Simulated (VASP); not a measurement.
# CoO (R-3m) in VASP: single point with PBE+U

Aim: the single point of CoO with PBE+U.

Program: VASP 6.6.1. These are calculated values, not measurements. Logs are shortened: lines on timing, memory, paths and dates and some standing lists are left out, and cuts for length are marked.

## (1) The cell of the first run

Symmetry: R-3m, No. 166, trigonal system. The conventional cell has a = 2.967 Å, b = 2.967 Å, c = 7.600 Å, α = 90.00°, β = 90.00°, γ = 120.00°. Co (site symmetry -3m) has 6 O at 2.13 Å within 2.8 Å. Within 2.8 Å of O (site symmetry -3m) lie 6 Co at 2.13 Å.

## (2) Single point, PBE+U, collinear spin, antiferromagnetic start

INCAR

```
PREC     = Accurate       # precision mode
ENCUT    = 600            # plane-wave cutoff, eV
EDIFF    = 1E-6           # SCF threshold, eV
ISMEAR   = -1             # smearing method
SIGMA    = 0.1            # smearing width, eV
LREAL    = False          # projectors in reciprocal space
LASPH    = True           # aspherical terms in the spheres
NELM     = 200            # most SCF steps
ALGO     = Normal         # electronic algorithm
ISIF     = 2              # what is computed and relaxed
LWAVE    = False          # write WAVECAR
LCHARG   = False          # write CHGCAR
ISPIN    = 2              # spin polarisation
MAGMOM   = 3 -3 0 0       # initial moments
LORBIT   = 11             # projections on sites
LMAXMIX  = 4              # l up to which the mixer works
LDAU     = True           # DFT+U
LDAUTYPE = 2            
LDAUL    = 2 -1           # shell
LDAUU    = 3 0            # U, eV
LDAUJ    = 0 0          
LDAUPRINT= 1            
GGA      = PE             # functional
NBANDS   = 27             # bands
GGA_COMPAT= False
```

KPOINTS

```
Automatic mesh
0
Gamma
  9 9 9
```

POSCAR

```
CoO
1.0
    4.3239000000      2.2258500000      2.2258500000
    2.2258500000      4.3239000000      2.2258500000
    2.2258500000      2.2258500000      4.3239000000
Co O
2 2
Direct
    0.0000000000      0.0000000000      0.0000000000
    0.5000000000      0.5000000000      0.5000000000
    0.2500000000      0.2500000000      0.2500000000
    0.7500000000      0.7500000000      0.7500000000
```

Potentials or basis: VASP PAW PBE potentials, release 64 (Co, O).

Started as:

```bash
cat potpaw_PBE.64/Co/POTCAR potpaw_PBE.64/O/POTCAR > POTCAR
mpirun -np 1 vasp_std > vasp.out
```

OUTCAR:

```text
PREC = Accurate
   ENCUT = 600
   EDIFF = 1E-6
   ISMEAR = -1
   LREAL = False
   LASPH = True
   NELM = 200
   ISIF = 2
   ISPIN = 2
   LORBIT = 11
   GGA = PE

 ion  position               nearest neighbor table
   1  0.000  0.000  0.000-   4 2.13   3 2.13   4 2.13   4 2.13   3 2.13   3 2.13   2 3.06   2 3.06
                             2 3.06   2 3.06   2 3.06   2 3.06
   2  0.500  0.500  0.500-   3 2.13   4 2.13   3 2.13   3 2.13   4 2.13   4 2.13   1 3.06   1 3.06
                             1 3.06   1 3.06   1 3.06   1 3.06
   3  0.250  0.250  0.250-   1 2.13   2 2.13   1 2.13   1 2.13   2 2.13   2 2.13
   4  0.750  0.750  0.750-   2 2.13   1 2.13   2 2.13   2 2.13   1 2.13   1 2.13

  LATTYP: Found a trigonal (rhomboedric) cell.
 ALAT       =     5.3483574726
 COS(alpha) =     0.8461169399

  Lattice vectors:

 A1 = (   4.3239000000,   2.2258500000,   2.2258500000)
 A2 = (   2.2258500000,   4.3239000000,   2.2258500000)
 A3 = (   2.2258500000,   2.2258500000,   4.3239000000)

Analysis of symmetry for initial positions (statically):
=====================================================================
 Subroutine PRICEL returns following result:

  LATTYP: Found a trigonal (rhomboedric) cell.
 ALAT       =     3.0581266839
 COS(alpha) =     0.5293254421
[... 12 lines left out ...]
 Subroutine GETGRP returns: Found 12 space group operations
 (whereof 12 operations were pure point group operations)
 out of a pool of 12 trial point group operations.

The static configuration has the point symmetry D_3d.

Analysis of symmetry for dynamics (positions and initial velocities):
=====================================================================
 Subroutine PRICEL returns following result:

  LATTYP: Found a trigonal (rhomboedric) cell.
 ALAT       =     3.0581266839
 COS(alpha) =     0.5293254421
[... 12 lines left out ...]
 Subroutine GETGRP returns: Found 12 space group operations
 (whereof 12 operations were pure point group operations)
 out of a pool of 12 trial point group operations.

The dynamic configuration has the point symmetry D_3d.

Analysis of structural, dynamic, and magnetic symmetry:
=====================================================================
 Subroutine PRICEL returns following result:

  LATTYP: Found a trigonal (rhomboedric) cell.
 ALAT       =     3.0581266839
 COS(alpha) =     0.5293254421
[... 12 lines left out ...]
 Subroutine GETGRP returns: Found 12 space group operations
 (whereof 12 operations were pure point group operations)
 out of a pool of 12 trial point group operations.

The overall configuration has the point symmetry D_3d.

 Subroutine INISYM returns: Found 12 space group operations
 (whereof 12 operations are pure point group operations),
 and found     2 'primitive' translations

----------------------------------------------------------------------------------------

                                     Primitive cell

  volume of cell :      19.3143

  direct lattice vectors                    reciprocal lattice vectors
    -2.161950000 -0.063900000 -2.161950000    -0.234845903  0.241787161 -0.234845903
    -0.063900000 -2.161950000 -2.161950000     0.241787161 -0.234845903 -0.234845903
    -2.161950000 -2.161950000 -0.063900000    -0.234845903 -0.234845903  0.241787161

  length of vectors
     3.058126684  3.058126684  3.058126684     0.410811669  0.410811669  0.410811669

  position of ions in fractional coordinates (direct lattice)
     0.000000000  0.000000000  0.000000000
     0.500000000  0.500000000  0.500000000

  ion indices of the primitive-cell ions
   primitive index   ion index
                 1           1
                 2           3

----------------------------------------------------------------------------------------

[... 94 lines left out ...]
 LDA+U is selected, type is set to LDAUTYPE =  2
   angular momentum for each species LDAUL =     2   -1
   U (eV)           for each species LDAUU =   3.0  0.0
   J (eV)           for each species LDAUJ =   0.0  0.0
   GGA     = PE    functional components
   LHFCALC =     F    Hartree Fock is set to
   AEXX    =    0.0000 exact exchange contribution
   IVDW    =     0    specifies the selected vdW correction
   LEPSILON=     F    determine dielectric tensor
   LRPA    =     F    only Hartree local field effects (RPA)
 spin polarized calculation
  energy-cutoff  :      600.00
  volume of cell :       38.63
 maximum number of plane-waves:      1302
 NGX is ok and might be reduce to    48

 number of electron      29.9999998 magnetization       0.0000000

atom =   1  type =  1  l = 2

 onsite density matrix

spin component  1

  0.9657  0.0017 -0.0016  0.0017 -0.0000
  0.0017  0.9657  0.0008  0.0017 -0.0014
 -0.0016  0.0008  1.0025  0.0008 -0.0000
  0.0017  0.0017  0.0008  0.9657  0.0014
 -0.0000 -0.0014 -0.0000  0.0014  1.0025

spin component  2

  0.6323 -0.2916 -0.1260 -0.2916  0.0000
 -0.2916  0.6323  0.0630 -0.2916 -0.1091
 -0.1260  0.0630  0.1860  0.0630  0.0000
 -0.2916 -0.2916  0.0630  0.6323  0.1091
  0.0000 -0.1091  0.0000  0.1091  0.1860

 occupancies and eigenvectors

  o =  0.0491  v =  0.0000  0.0000  0.0000  0.0000  0.0000 -0.5774 -0.5774  0.0000 -0.5774  0.0000      0.0000  0.0000  0.0000  0.0000  0.0000  0.0000  0.0000  0.0000  0.0000  0.0000
  o =  0.1550  v =  0.0000  0.0000  0.0000  0.0000  0.0000 -0.0020  0.1401 -0.0124 -0.1381  0.9804      0.0000  0.0000  0.0000  0.0000  0.0000  0.0000  0.0000  0.0000  0.0000  0.0000
  o =  0.1550  v =  0.0000  0.0000  0.0000  0.0000  0.0000  0.1606 -0.0786  0.9804 -0.0821  0.0124      0.0000  0.0000  0.0000  0.0000  0.0000  0.0000  0.0000  0.0000  0.0000  0.0000
  o =  0.9549  v =  0.0000  0.0000  0.0000  0.0000  0.0000  0.7953 -0.3187 -0.1955 -0.4766 -0.0224      0.0000  0.0000  0.0000  0.0000  0.0000  0.0000  0.0000  0.0000  0.0000  0.0000
  o =  0.9549  v =  0.0000  0.0000  0.0000  0.0000  0.0000 -0.0911  0.7343  0.0224 -0.6432 -0.1955      0.0000  0.0000  0.0000  0.0000  0.0000  0.0000  0.0000  0.0000  0.0000  0.0000
  o =  0.9639  v = -0.0451  0.7276 -0.0028 -0.6826  0.0510  0.0000  0.0000  0.0000  0.0000  0.0000      0.0000  0.0000  0.0000  0.0000  0.0000  0.0000  0.0000  0.0000  0.0000  0.0000
  o =  0.9639  v = -0.8142  0.3681 -0.0510  0.4461 -0.0028  0.0000  0.0000  0.0000  0.0000  0.0000      0.0000  0.0000  0.0000  0.0000  0.0000  0.0000  0.0000  0.0000  0.0000  0.0000
  o =  0.9690  v = -0.5774 -0.5774 -0.0000 -0.5774  0.0000  0.0000  0.0000  0.0000  0.0000  0.0000      0.0000  0.0000  0.0000  0.0000  0.0000  0.0000  0.0000  0.0000  0.0000  0.0000
  o =  1.0026  v =  0.0000 -0.0361  0.0000  0.0361  0.9987  0.0000  0.0000  0.0000  0.0000  0.0000      0.0000  0.0000  0.0000  0.0000  0.0000  0.0000  0.0000  0.0000  0.0000  0.0000
  o =  1.0026  v =  0.0417 -0.0208 -0.9987 -0.0208  0.0000  0.0000  0.0000  0.0000  0.0000  0.0000      0.0000  0.0000  0.0000  0.0000  0.0000  0.0000  0.0000  0.0000  0.0000  0.0000

atom =   2  type =  1  l = 2

 onsite density matrix

spin component  1

  0.6323 -0.2916 -0.1260 -0.2916  0.0000
 -0.2916  0.6323  0.0630 -0.2916 -0.1091
 -0.1260  0.0630  0.1860  0.0630  0.0000
 -0.2916 -0.2916  0.0630  0.6323  0.1091
  0.0000 -0.1091  0.0000  0.1091  0.1860

spin component  2

  0.9657  0.0017 -0.0016  0.0017 -0.0000
  0.0017  0.9657  0.0008  0.0017 -0.0014
 -0.0016  0.0008  1.0025  0.0008  0.0000
  0.0017  0.0017  0.0008  0.9657  0.0014
 -0.0000 -0.0014  0.0000  0.0014  1.0025

 occupancies and eigenvectors

  o =  0.0491  v = -0.5774 -0.5774  0.0000 -0.5774  0.0000  0.0000  0.0000  0.0000  0.0000  0.0000      0.0000  0.0000  0.0000  0.0000  0.0000  0.0000  0.0000  0.0000  0.0000  0.0000
  o =  0.1550  v = -0.0008  0.1395 -0.0049 -0.1387  0.9804  0.0000  0.0000  0.0000  0.0000  0.0000      0.0000  0.0000  0.0000  0.0000  0.0000  0.0000  0.0000  0.0000  0.0000  0.0000
  o =  0.1550  v =  0.1607 -0.0796  0.9804 -0.0810  0.0049  0.0000  0.0000  0.0000  0.0000  0.0000      0.0000  0.0000  0.0000  0.0000  0.0000  0.0000  0.0000  0.0000  0.0000  0.0000
  o =  0.9549  v =  0.1396  0.6129 -0.0343 -0.7524 -0.1938  0.0000  0.0000  0.0000  0.0000  0.0000      0.0000  0.0000  0.0000  0.0000  0.0000  0.0000  0.0000  0.0000  0.0000  0.0000
  o =  0.9549  v =  0.7883 -0.5150 -0.1938 -0.2733  0.0343  0.0000  0.0000  0.0000  0.0000  0.0000      0.0000  0.0000  0.0000  0.0000  0.0000  0.0000  0.0000  0.0000  0.0000  0.0000
  o =  0.9639  v =  0.0000  0.0000  0.0000  0.0000  0.0000 -0.1525  0.7700 -0.0095 -0.6175  0.0501      0.0000  0.0000  0.0000  0.0000  0.0000  0.0000  0.0000  0.0000  0.0000  0.0000
  o =  0.9639  v =  0.0000  0.0000  0.0000  0.0000  0.0000 -0.8010  0.2685 -0.0501  0.5326 -0.0095      0.0000  0.0000  0.0000  0.0000  0.0000  0.0000  0.0000  0.0000  0.0000  0.0000
  o =  0.9690  v =  0.0000  0.0000  0.0000  0.0000  0.0000  0.5774  0.5774  0.0000  0.5774 -0.0000      0.0000  0.0000  0.0000  0.0000  0.0000  0.0000  0.0000  0.0000  0.0000  0.0000
  o =  1.0026  v =  0.0000  0.0000  0.0000  0.0000  0.0000  0.0000 -0.0361  0.0000  0.0361  0.9987      0.0000  0.0000  0.0000  0.0000  0.0000  0.0000  0.0000  0.0000  0.0000  0.0000
  o =  1.0026  v =  0.0000  0.0000  0.0000  0.0000  0.0000 -0.0417  0.0208  0.9987  0.0208 -0.0000      0.0000  0.0000  0.0000  0.0000  0.0000  0.0000  0.0000  0.0000  0.0000  0.0000

 number of electron      29.9999998 magnetization      -0.0000000

 Free energy of the ion-electron system (eV)
  ---------------------------------------------------
  ext. energy  EPLUGINS =         0.00000000
  ---------------------------------------------------
  free energy    TOTEN  =       -24.47489792 eV

  energy without entropy =      -24.47487692  energy(sigma->0) =      -24.47488742

 E-fermi :   8.0594     XC(G=0): -12.3602

 val. band max:        7.0583047238   @ k =   0.4444   0.4444  -0.0000
 cond. band min:       8.9745873404   @ k =   0.0000   0.0000   0.0000
 fundamental gap:      1.9162826167
 Fermi energy:         8.0594495386

 spin component 1

 k-point     1 :       0.0000    0.0000    0.0000
  band No.  band energies     occupation
      1     -11.8715      1.00000
      2     -10.7026      1.00000
      3      -0.1542      1.00000
      4       1.9141      1.00000
      5       1.9141      1.00000
      6       3.3418      1.00000
[... 1433 lines left out ...]
     26      23.8729      0.00000
     27      24.3765      0.00000

 [... further k-points ...]
[... 5 lines left out ...]
  --------------------------------------------------------------------------------------
  -------------------------------------------------------------------------------------
  Total        0.4208731      0.4208731      0.4208731     -0.6621742     -0.6621742     -0.6621742
  in kB       17.4563428     17.4563428     17.4563428    -27.4646674    -27.4646674    -27.4646674
  external PRESSURE =      17.4563428 kB  Pullay stress =       0.0000000 kB

 VOLUME and BASIS-vectors are now :
 -----------------------------------------------------------------------------
  energy-cutoff  :      600.00
  volume of cell :       38.63
      direct lattice vectors                 reciprocal lattice vectors
     4.323900000  2.225850000  2.225850000     0.355739483 -0.120893581 -0.120893581
     2.225850000  4.323900000  2.225850000    -0.120893581  0.355739483 -0.120893581
     2.225850000  2.225850000  4.323900000    -0.120893581 -0.120893581  0.355739483

 POSITION                                       TOTAL-FORCE (eV/Angst)
 -----------------------------------------------------------------------------------
      0.00000      0.00000      0.00000         0.000000     -0.000000     -0.000000
      4.38780      4.38780      4.38780        -0.000000      0.000000     -0.000000
      2.19390      2.19390      2.19390         0.000000      0.000000     -0.000000
      6.58170      6.58170      6.58170        -0.000000     -0.000000      0.000000
 -----------------------------------------------------------------------------------
    total drift:                                0.000000     -0.000000     -0.000000

  FREE ENERGIE OF THE ION-ELECTRON SYSTEM (eV)
  ---------------------------------------------------
  free  energy   TOTEN  =       -24.4748979242 eV

  energy  without entropy=      -24.4748769172  energy(sigma->0) =      -24.47488742

 total charge

# of ion       s       p       d       tot
------------------------------------------
    1        0.300   0.364   7.147   7.811
    2        0.300   0.364   7.147   7.811
    3        1.551   3.450   0.000   5.002
    4        1.551   3.450   0.000   5.002
--------------------------------------------------
tot          3.703   7.629  14.294  25.625

 magnetization (x)

# of ion       s       p       d       tot
------------------------------------------
    1        0.004  -0.000   2.632   2.635
    2       -0.004   0.000  -2.632  -2.635
    3        0.000   0.000   0.000   0.000
    4        0.000   0.000   0.000   0.000
--------------------------------------------------
tot          0.000   0.000   0.000   0.000
```

Run time: 30 min. Hardware: 1 thread of Oxide Virtual Turin-like, shared host; peak memory 0.45 GiB.

Results:

- Free energy: -24.4749 eV
- Pressure: 1.7 GPa
- Band gap on the k mesh: 1.92 eV
- Net moment: 0.00 μB per cell
- Site moments: Co +2.63, -2.63; O +0.00 μB
- Valence electrons inside the program's atomic spheres: Co 7.81; O 5.00

Eigenvalues of the final occupation matrices:
```csv
site,spin,trace,eigenvalues
site 1 d,1,4.90,0.96 0.96 0.97 1.00 1.00
site 1 d,2,2.27,0.05 0.16 0.16 0.95 0.95
site 2 d,1,2.27,0.05 0.16 0.16 0.95 0.95
site 2 d,2,4.90,0.96 0.96 0.97 1.00 1.00
```

A k mesh can miss the band edges. The state reached can hang on the start; a lower one may exist.
